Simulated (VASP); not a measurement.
SnH:

```
Sn H
1.0
     3.71809    0.00000    0.00000
     0.00000    3.71809    0.00000
     0.00000    0.00000    4.77268
Sn H
2 2
Cartesian
  0.0000 1.8590 1.3080
  1.8590 0.0000 3.4647
  0.0000 0.0000 0.0000
  1.8590 1.8590 0.0000
```

| Quantity | Value |
| --- | --- |
| Program | VASP 6.6.1 |
| Task | relaxation of cell and atoms |
| Functional | PBE |
| Potentials or basis | VASP PAW PBE potentials, release 64 (Sn_d, H) |
| Cutoff | 600 eV |
| k mesh | 6 × 6 × 4 |
| Occupations | gaussian, width 0.1 eV |
| Spin | no spin polarisation |

At the start: pressure -0.6 GPa; volume 16.49 Å³/atom.

Q: How do energy, volume and symmetry change on relaxing?

A: Over 12 steps the energy falls by 14.5 meV/atom and the volume is 16.13 Å³/atom (-2.2 %); space group P4/nmm (No. 129, to 0.1 Å) before and after.

The path:
```tsv
step	energy change (eV)	largest force (eV/Å)	pressure (GPa)	volume (Å³)
1	0.0000	0.2765	-0.57	65.98
2	-0.0116	0.1741	-0.21	65.42
3	-0.0201	0.0309	0.35	64.58
4	-0.0192	0.2498	1.34	62.91
5	-0.0222	0.0632	0.71	63.98
6	-0.0371	0.1519	0.13	64.53
7	-0.0321	0.3934	-1.17	66.07
8	-0.0443	0.2952	-0.51	65.29
9	-0.0516	0.2411	-0.42	65.18
10	-0.0532	0.1855	-0.31	65.09
11	-0.0574	0.0855	0.08	64.72
12	-0.0582	0.0220	0.29	64.51
```

Final structure:
```
CELL_PARAMETERS angstrom
3.55452 0.00000 0.00000
0.00000 3.55452 0.00000
0.00000 0.00000 5.10617
ATOMIC_POSITIONS crystal
Sn 0.00000 0.50000 0.28013
Sn 0.50000 0.00000 0.71987
H 0.00000 0.00000 0.00000
H 0.50000 0.50000 0.00000
```

The PBE cell relaxation behind this (4 atoms in its input) took 2.4 min of wall time on one MPI rank of AMD EPYC 9R45 (Zen 5). Launch command: `mpirun -np 1 vasp_std > vasp.out`. The host was shared with other jobs.
